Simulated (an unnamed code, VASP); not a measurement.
# Na2Ga: VASP beside the unnamed code

```
CELL_PARAMETERS angstrom
-1.71441 1.71441 14.58575
1.71441 -1.71441 14.58575
1.71441 1.71441 -14.58575
ATOMIC_POSITIONS crystal
Na 0.43155 0.43155 0.00000
Na 0.18155 0.68155 0.50000
Na 0.31845 0.81845 0.50000
Na 0.56845 0.56845 0.00000
Ga 0.00000 0.00000 0.00000
Ga 0.75000 0.25000 0.50000
```

Alike in both runs: functional PBE; k mesh 6 × 6 × 6; occupations gaussian, width 0.1 eV; no spin polarisation.

The unnamed code relaxed the structure, and its values are those at the end. VASP's run is a single point on that final structure, the one shown.

|  | VASP | unnamed code |
| --- | --- | --- |
| version | VASP 6.6.1 | unnamed code |
| potentials or method | VASP PAW PBE potentials, release 64 (Na_pv, Ga_d) | scalar-relativistic, plane waves, PAW |
| plane-wave cutoff (eV) | 520 | 420 |
| valence electrons in the cell | 54 | 62 |

|  | VASP | unnamed code | unnamed code less VASP |
| --- | --- | --- | --- |
| gap on the k mesh at the Fermi level (eV) | none | none | - |
| pressure (GPa) | 0.0 | 0.0 | -0.02 |

A gap of «none» marks a metal or a gap that the smearing closes. VASP's potentials hold 54 valence electrons a cell and the unnamed code's 62, so a difference there can come from the potentials and not from the codes.

The k mesh is coarse, so the values compare programs but aren't converged.

Cost of the runs:

- unnamed code: 6.4 min of wall time on 1 thread of an Arm Neoverse V1, started by `dft run input.yaml --threads 1 --pin off --max-ram 2560MiB --backend cpu --events-out ev --progress --plain --runs-dir out`.

Each run was timed once on a host shared with other jobs, which can slow it. The unnamed code's time covers its whole relaxation, of 31 steps. The unnamed code was a development build. These times show the scale of the cost.
